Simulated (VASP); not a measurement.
Cu: single point with LDA

Cu:

```
Cu
1.0
     0.00000    2.57373    2.57373
     2.57373    0.00000    2.57373
     2.57373    2.57373    0.00000
Cu
2
Direct
  0.00000 0.00000 0.00000
  0.25000 0.25000 0.25000
```

This isn't the form of Cu at room conditions, which is fcc.

```yaml
Program: VASP 6.6.1
Task: single point
Functional: LDA
Potentials_or_basis: VASP PAW LDA potentials, release 64 (Cu)
Cutoff: 600 eV
k_mesh: 9 × 9 × 9
Occupations: gaussian, width 0.1 eV
Spin: no spin polarisation
```

- Pressure: 0.3 GPa
- Band gap on the k mesh: zero (bands 11 and 12 overlap by 0.71 eV)

Levels at points of the mesh, in eV from the Fermi level:
```csv
k point,band 9,band 10,band 11,band 12,band 13,band 14
"(0.00, 0.00, 0.00)",-2.05,-1.26,-1.26,10.60,10.60,10.60
```

Wall time 28 s on 1 thread of Intel Xeon 8481C, with other jobs on the host, peak memory 0.15 GiB.
